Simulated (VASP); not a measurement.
Input of a VASP 6.6.1 run:

Contents of INCAR:

```
SYSTEM = Ta12N19
PREC = Accurate ; ENCUT = 520
EDIFF = 1E-6 ; ISMEAR = -1
SIGMA = 0.01 ; LREAL = Auto
LASPH = .TRUE. ; NELM = 120
ALGO = Normal ; ISIF = 2
LWAVE = .FALSE. ; LCHARG = .TRUE.
GGA = CA ; LELF = .TRUE.
LVHAR = .TRUE. ; NELECT = 228.0
NBANDS = 134 ; GGA_COMPAT = .FALSE.
```

The input KPOINTS:

```
Automatic mesh
0
Gamma
  1 1 1
  0.25 0.25 0.25
```

The input POSCAR:

```
Ta12N19
1.0
    1.9387053243     -5.1062032507      0.0000000000
    3.8774106485     10.2124065013      0.0000000000
    0.0000000000      0.0000000000     10.2351147877
Ta N
12 19
Direct
    0.2025693654      0.3931849283      0.2403206472
    0.8649297657      0.0677566129      0.4361486242
    0.1301877816      0.4324497241      0.5771107570
    0.1385987218      0.4355238016      0.9545722277
    0.8014430187      0.1022863072      0.7477714354
    0.8622922873      0.0611391935      0.0564764251
    0.1903249456      0.8954323691      0.2486806407
    0.8396924357      0.5723266172      0.4492812757
    0.1375223036      0.9382419540      0.5611131265
    0.1386807303      0.9367030623      0.9360108162
    0.8042054276      0.6004360499      0.7583405994
    0.8758257539      0.5682164170      0.0513896315
    0.6884408106      0.1565980752      0.5681213150
    0.2859598483      0.3504931791      0.4277208149
    0.6984540877      0.1557708137      0.9294933855
    0.2299653060      0.3830668242      0.7519146646
    0.3124693347      0.3396933427      0.0765366471
    0.0387080458      0.4756637090      0.1384635381
    0.9623336319      0.0281857803      0.8757464910
    0.7612114888      0.1123050893      0.2487082670
    0.9648639775      0.0330155399      0.6187726472
    0.0448834749      0.9754957319      0.3784622462
    0.6964503365      0.6576716059      0.5678756236
    0.3116592394      0.8447615935      0.4275236909
    0.6876489123      0.6571507767      0.9322093711
    0.2278496409      0.8822839668      0.7491315127
    0.3061107406      0.8431629077      0.0714595893
    0.0377002793      0.9700375694      0.1191979766
    0.9510600872      0.5185961186      0.8741539888
    0.7679660038      0.6158273459      0.2545838967
    0.9720353009      0.5356881385      0.6174474549
```

Potentials or basis: VASP PAW LDA potentials, release 64 (Ta_pv, N).

Run with:

```console
$ cat potpaw_LDA.64/Ta_pv/POTCAR potpaw_LDA.64/N/POTCAR > POTCAR
$ mpirun -np 1 vasp_std > vasp.out
```

Question: Predict the largest force.

Answer: 0.407 eV/Å.

Forces on the atoms (eV/Å):
```
Ta  -0.064 -0.019 -0.305
Ta  -0.079 -0.015 -0.113
Ta   0.133 -0.380  0.059
Ta  -0.086  0.094 -0.108
Ta  -0.147 -0.022 -0.025
Ta  -0.101  0.181 -0.037
Ta  -0.022  0.002 -0.103
Ta   0.169  0.221  0.089
Ta  -0.073  0.144  0.068
Ta  -0.058 -0.042  0.058
Ta  -0.017  0.098  0.037
Ta  -0.021  0.094  0.157
N    0.003 -0.131  0.096
N    0.030  0.194  0.012
N    0.075 -0.018 -0.049
N    0.019  0.182 -0.018
N    0.116  0.024  0.031
N    0.022 -0.262  0.070
N   -0.021  0.063  0.051
N    0.072 -0.020 -0.006
N    0.060  0.034  0.043
N    0.030 -0.020  0.015
N   -0.060 -0.109  0.131
N    0.030  0.072 -0.017
N    0.024 -0.107  0.034
N    0.103 -0.104  0.029
N   -0.006 -0.027 -0.041
N    0.037 -0.126 -0.095
N   -0.004 -0.003  0.072
N   -0.092 -0.065  0.005
N   -0.073  0.067 -0.142
```

Caveat: the k points lie up to 0.61 Å⁻¹ apart; the cell carries a net charge on a neutralising background, which shifts energy and pressure.

Run time: the LDA single point behind this (31 atoms in its input) took 7.1 min (wall time) on one MPI rank of Intel Xeon 8481C. The host was shared, so the time is rough.
